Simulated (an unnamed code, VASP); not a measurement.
## Two plane-wave programs on Zr3O

INCAR

```
  ALGO = Normal
  EDIFF = 1E-6
  ENCUT = 520
  GGA = PS
  ISIF = 2
  ISMEAR = 0
  LASPH = True
  LCHARG = False
  LREAL = False
  LWAVE = False
  NBANDS = 52
  NELM = 60
  PREC = Accurate
  SIGMA = 0.15
```

The input KPOINTS:

```
k-points
0
Gamma
  9 9 8
```

Contents of POSCAR:

```
Zr3O
1.0
    5.4682318713      0.0000000000      0.0000000000
   -2.7341159356      4.7356277143      0.0000000000
    0.0000000000      0.0000000000      5.3769123990
Zr O
6 2
Direct
    0.3126109405      0.0000000000      0.0000000000
    0.3126109405      0.3126109405      0.5000000000
    0.0000000000      0.3126109405      0.0000000000
    0.6873890595      0.0000000000      0.5000000000
    0.6873890595      0.6873890595      0.0000000000
    0.0000000000      0.6873890595      0.5000000000
    0.3333333333      0.6666666667      0.2500000000
    0.6666666667      0.3333333333      0.7500000000
```

Input for the unnamed code:

```yaml
crystal:
  lattice:
    - [5.4682318713, 0.0, 0.0]
    - [-2.7341159356, 4.7356277143, 0.0]
    - [0.0, 0.0, 5.376912399]
  atoms:
    - { symbol: Zr, position: [0.3126109405, 0.0, 0.0] }
    - { symbol: Zr, position: [0.3126109405, 0.3126109405, 0.5] }
    - { symbol: Zr, position: [0.0, 0.3126109405, 0.0] }
    - { symbol: Zr, position: [0.6873890595, 0.0, 0.5] }
    - { symbol: Zr, position: [0.6873890595, 0.6873890595, 0.0] }
    - { symbol: Zr, position: [0.0, 0.6873890595, 0.5] }
    - { symbol: O, position: [0.3333333333, 0.6666666667, 0.25] }
    - { symbol: O, position: [0.6666666667, 0.3333333333, 0.75] }
basis:
  ecutwfc: 520.0
kpoints:
  mp_grid: { grid: [9, 9, 8] }
hamiltonian:
  xc: pbesol
  pseudopotentials: { kind: paw, paw: { folder: soft_1 } }
scf:
  occupations: { method: gaussian, width: 0.15 }
output:
  forces: true
  stress: true
  eigenvalues: true
```

Alike in both runs: task single point; functional PBEsol; k mesh 9 × 9 × 8; occupations gaussian, width 0.15 eV; no spin polarisation.

```csv
,VASP,unnamed code
version,VASP 6.6.1,unnamed code
potentials or method,"VASP PAW PBE potentials, release 64 (Zr_sv, O)","scalar-relativistic, plane waves, PAW"
plane-wave cutoff (eV),520,520
valence electrons in the cell,84,84
```

VASP gave:

```
gap on the k mesh at the Fermi level (eV)                     : none
pressure (GPa)                                                : -1.1
traceless stress, the component that is largest in VASP (GPa) : -4.28
rms of the force components (eV/Å)                            : 1.218
```

Problem. Which values does the unnamed code return?

Solution. gap on the k mesh at the Fermi level (eV): none; pressure (GPa): -1.2; traceless stress, the component that is largest in VASP (GPa): -4.27; rms of the force components (eV/Å): 1.220.

VASP's potentials were made for PBE, not for PBEsol, and the unnamed code warns of the same on its side. Atom by atom the forces differ by 0.002 eV/Å (rms over components). A gap of «none» marks a metal or a gap that the smearing closes. With one functional, cell and mesh, what is left measures potentials, basis and numerics.

Time and hardware:

- unnamed code: 9.8 s of wall time on 4 threads of an Intel Xeon Platinum 8375C (Ice Lake), started by `dft run input.yaml --threads 4 --pin off --max-ram 8192MiB --backend cpu --events-out ev --progress --plain --runs-dir out`.

Each time is that of a single run on a host shared with other jobs, which can slow it. A run may also have computed things that aren't shown. The unnamed code was a development build.
